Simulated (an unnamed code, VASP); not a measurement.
Hg: VASP beside the unnamed code

```
CELL_PARAMETERS angstrom
3.32899 0.00000 0.01382
0.00000 5.25843 0.00000
-1.64562 0.00000 2.91793
ATOMIC_POSITIONS crystal
Hg 0.62572 0.25000 0.81021
Hg 0.37428 0.75000 0.18979
```

Alike in both runs: task single point; functional PBE; k mesh 12 × 8 × 12; occupations gaussian, width 0.05 eV; no spin polarisation.

|  | VASP | unnamed code |
| --- | --- | --- |
| version | VASP 6.6.1 | unnamed code |
| potentials or method | VASP PAW PBE potentials, release 64 (Hg) | scalar-relativistic, plane waves, PAW |
| plane-wave cutoff (eV) | 520 | 420 |
| valence electrons in the cell | 24 | 40 |

|  | VASP | unnamed code | unnamed code less VASP |
| --- | --- | --- | --- |
| gap on the k mesh at the Fermi level (eV) | none | none | - |
| pressure (GPa) | 2.8 | 2.6 | -0.23 |
| traceless stress, the component that is largest in VASP (GPa) | -0.48 | -0.46 | +0.022 |
| rms of the force components (eV/Å) | 0.009 | 0.008 | -0.0018 |

Atom by atom the forces differ by 0.002 eV/Å (rms over components). A gap of «none» marks a metal or a gap that the smearing closes. VASP's potentials hold 24 valence electrons a cell and the unnamed code's 40, so a difference there can come from the potentials and not from the codes.

Spin-orbit coupling is off throughout.

Run times:

|  | VASP | unnamed code |
| --- | --- | --- |
| wall time | not given | 8.3 s |
| run on | 1 core | 1 thread |
| processor | AMD EPYC 9R45 (Zen 5) | not recorded |
| launch command | `mpirun -np 1 vasp_std > vasp.out` | `dft run input.yaml --threads 1 --pin off --max-ram 1331MiB --backend cpu --events-out ev --progress --plain --runs-dir out` |

Each time is that of a single run on a shared host, so it is rough. A time includes anything else that the run computed. The unnamed code was a development build.
